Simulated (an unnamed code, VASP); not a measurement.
YbI3: VASP beside the unnamed code

Contents of INCAR:

```
SYSTEM = YbI3
  ALGO = Normal
  EDIFF = 1E-6
  ENCUT = 520
  GGA = PE
  ISIF = 2
  ISMEAR = 0
  ISPIN = 2
  LASPH = .True.
  LCHARG = .False.
  LMAXMIX = 6
  LORBIT = 11
  LREAL = .False.
  LWAVE = .False.
  MAGMOM = 0.05 0 0 0
  NBANDS = 34
  NELM = 150
  PREC = Accurate
  SIGMA = 0.05
```

Contents of KPOINTS:

```
k-points
0
Gamma
  8 8 8
  0 0 0
```

Contents of POSCAR:

```
YbI3
1.0
    0.0000000000      4.0466474970      4.0466474970
    4.0466474970      0.0000000000      4.0466474970
    4.0466474970      4.0466474970      0.0000000000
Yb I
1 3
Direct
    0.0000000000      0.0000000000      0.0000000000
    0.5000000000      0.5000000000      0.5000000000
    0.2500000000      0.2500000000      0.2500000000
    0.7500000000      0.7500000000      0.7500000000
```

Input for the unnamed code:

```yaml
crystal:
  lattice:
    - [0.0, 4.046647497, 4.046647497]
    - [4.046647497, 0.0, 4.046647497]
    - [4.046647497, 4.046647497, 0.0]
  atoms:
    - { symbol: Yb, position: [0.0, 0.0, 0.0], spin: 0.05 }
    - { symbol: I, position: [0.5, 0.5, 0.5] }
    - { symbol: I, position: [0.25, 0.25, 0.25] }
    - { symbol: I, position: [0.75, 0.75, 0.75] }
basis:
  ecutwfc: 420
  ecutrho_ratio: 4
kpoints:
  mp_grid: { grid: [8, 8, 8] }
hamiltonian:
  xc: pbe
scf:
  occupations: { method: gaussian, width: 0.05 }
output:
  forces: true
  stress: true
  eigenvalues: true
  populations: true
magnetization:
  spin_polarized: true
```

Alike in both runs: task single point; functional PBE; k mesh 8 × 8 × 8; occupations gaussian, width 0.05 eV; collinear spin.

|  | VASP | unnamed code |
| --- | --- | --- |
| version | VASP 6.6.1 | unnamed code |
| potentials or method | VASP PAW PBE potentials, release 64 (Yb, I) | scalar-relativistic, plane waves, PAW |
| plane-wave cutoff (eV) | 520 | 420 |
| valence electrons in the cell | 45 | 75 |

The unnamed code gave:

| Property | Result |
| --- | --- |
| gap on the k mesh at the Fermi level (eV) | none |
| pressure (GPa) | 1.2 |
| net moment per atom (μB) | 0.00 |
| size of the moment on the site where the two differ most (μB) | 0.00 |

What did VASP give for the same quantities?

gap on the k mesh at the Fermi level (eV): none; pressure (GPa): 0.6; net moment per atom (μB): 0.02; size of the moment on the site where the two differ most (μB): 0.05.

Site moments also hang on the region over which each program counts them. A gap of «none» marks a metal or a gap that the smearing closes. With one functional, cell and mesh, what is left measures potentials, basis and numerics. VASP's potentials hold 45 valence electrons a cell and the unnamed code's 75, so a difference there can come from the potentials and not from the codes. The unnamed code's warnings: given moment on shells, seeded moment not kept.

Neither program's run includes spin-orbit coupling.

How long it took:

- unnamed code: 22 s of wall time on 2 threads of an Arm Neoverse V2, started by `dft run input.yaml --threads 2 --pin off --max-ram 2662MiB --backend cpu --events-out ev --progress --plain --runs-dir out`.

Each time is that of a single run on a shared host, so it is rough. A time includes anything else that the run computed. The unnamed code was a development build. These times show the scale of the cost.
